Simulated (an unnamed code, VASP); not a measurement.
One calculation of WSe2, two programs

```
CELL_PARAMETERS angstrom
3.21089 0.00000 0.00000
-1.60544 2.78071 0.00000
0.00000 0.00000 24.76000
ATOMIC_POSITIONS crystal
Se 0.66667 0.33333 0.30642
Se 0.66667 0.33333 0.44292
W 0.33333 0.66667 0.37475
```

Alike in both runs: task single point; functional PBEsol; dispersion D3(BJ); k mesh 12 × 12 × 1; occupations gaussian, width 0.04 eV; no spin polarisation.

|  | VASP | unnamed code |
| --- | --- | --- |
| version | VASP 6.6.1 | unnamed code |
| potentials or method | VASP PAW PBE potentials, release 64 (Se, W_sv), cutoff 400 eV | scalar-relativistic, plane waves, PAW |
| valence electrons in the cell | 26 | 46 |

|  | VASP | unnamed code | unnamed code less VASP |
| --- | --- | --- | --- |
| gap on the k mesh at the Fermi level (eV) | 1.60 | 1.60 | -0.002 |
| least direct gap on the mesh (eV) | 1.94 | 1.95 | +0.004 |
| rms of the force components (eV/Å) | 0.058 | 0.033 | -0.0249 |

VASP's potentials were made for PBE, not for PBEsol, and the unnamed code warns of the same on its side. VASP's potentials hold 26 valence electrons a cell and the unnamed code's 46, so a difference there can come from the potentials and not from the codes.

Spin-orbit coupling is off throughout.

How long it took:

|  | VASP | unnamed code |
| --- | --- | --- |
| wall time | not given | 9.6 s |
| run on | 1 core | 2 threads |
| processor | Intel Xeon Platinum 8375C (Ice Lake) | Intel Xeon Platinum 8259CL (Skylake/Cascade Lake) |
| launch command | `mpirun -np 1 vasp_std > vasp.out` | `dft run input.yaml --threads 2 --pin off --max-ram 5120MiB --backend cpu --events-out ev --progress --plain --runs-dir out` |

Each time is that of a single run on a host shared with other jobs, which can slow it. A run may also have computed things that aren't shown. The unnamed code was a development build.
